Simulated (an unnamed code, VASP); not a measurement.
# BaGa2N2: VASP beside the unnamed code

File INCAR:

```
SYSTEM = BaGa2N2
  PREC = Accurate
  ENCUT = 520
  EDIFF = 1E-6
  ISMEAR = -1
  SIGMA = 0.1
  LREAL = .False.
  LASPH = .True.
  NELM = 80
  ALGO = Normal
  ISIF = 2
  LWAVE = .False.
  LCHARG = .True.
  GGA = PE
  LELF = .True.
  LVHAR = .True.
  NBANDS = 31
```

Contents of KPOINTS:

```
regular mesh
0
Gamma
  5 5 4
  0 0 0
```

File POSCAR:

```
BaGa2N2
1.0
    2.2727940000      3.9365920000      0.0000000000
   -2.2727940000      3.9365920000      0.0000000000
    0.0000000000      0.0000000000      4.9174780000
N Ba Ga
2 1 2
Direct
    0.3333000000      0.3334000000      0.1232000000
    0.6667000000      0.6666000000      0.8768000000
    0.0000000000      0.0000000000      0.0000000000
    0.3333000000      0.3334000000      0.4680000000
    0.6667000000      0.6666000000      0.5320000000
```

Input for the unnamed code:

```yaml
crystal:
  lattice:
    - [2.272794, 3.936592, 0.0]
    - [-2.272794, 3.936592, 0.0]
    - [0.0, 0.0, 4.917478]
  atoms:
    - { symbol: "N", position: [0.3333, 0.3334, 0.1232] }
    - { symbol: "N", position: [0.6667, 0.6666, 0.8768] }
    - { symbol: Ba, position: [0.0, 0.0, 0.0] }
    - { symbol: Ga, position: [0.3333, 0.3334, 0.468] }
    - { symbol: Ga, position: [0.6667, 0.6666, 0.532] }
  symmetry: { tolerance: 0.0003 }
kpoints:
  mp_grid: { grid: [5, 5, 4], shift: [0, 0, 0] }
magnetization:
  spin_polarized: false
scf:
  occupations: { method: fermi_dirac }
hamiltonian:
  pseudopotentials: { kind: paw }
  xc: pbe
basis:
  ecutwfc: 420
output:
  forces: true
  stress: true
  eigenvalues: true
```

Alike in both runs: task single point; functional PBE; k mesh 5 × 5 × 4; no spin polarisation.

|  | VASP | unnamed code |
| --- | --- | --- |
| version | VASP 6.6.1 | unnamed code |
| potentials or method | VASP PAW PBE potentials, release 64 (N, Ba_sv, Ga_d) | PAW plane waves |
| plane-wave cutoff (eV) | 520 | 420 |
| occupations | fermi-dirac, width 0.1 eV | fermi-dirac |
| valence electrons in the cell | 46 | 46 |

|  | VASP | unnamed code | unnamed code less VASP |
| --- | --- | --- | --- |
| gap on the k mesh at the Fermi level (eV) | none | none | - |
| pressure (GPa) | 16.0 | 15.1 | -0.90 |
| traceless stress, the component that is largest in VASP (GPa) | 13.13 | 14.19 | +1.061 |
| rms of the force components (eV/Å) | 1.368 | 1.441 | +0.0730 |

Atom by atom the forces differ by 0.075 eV/Å (rms over components). A gap of «none» marks a metal or a gap that the smearing closes. The unnamed code's warnings: structure snapped to symmetry.

Neither program's run includes spin-orbit coupling.
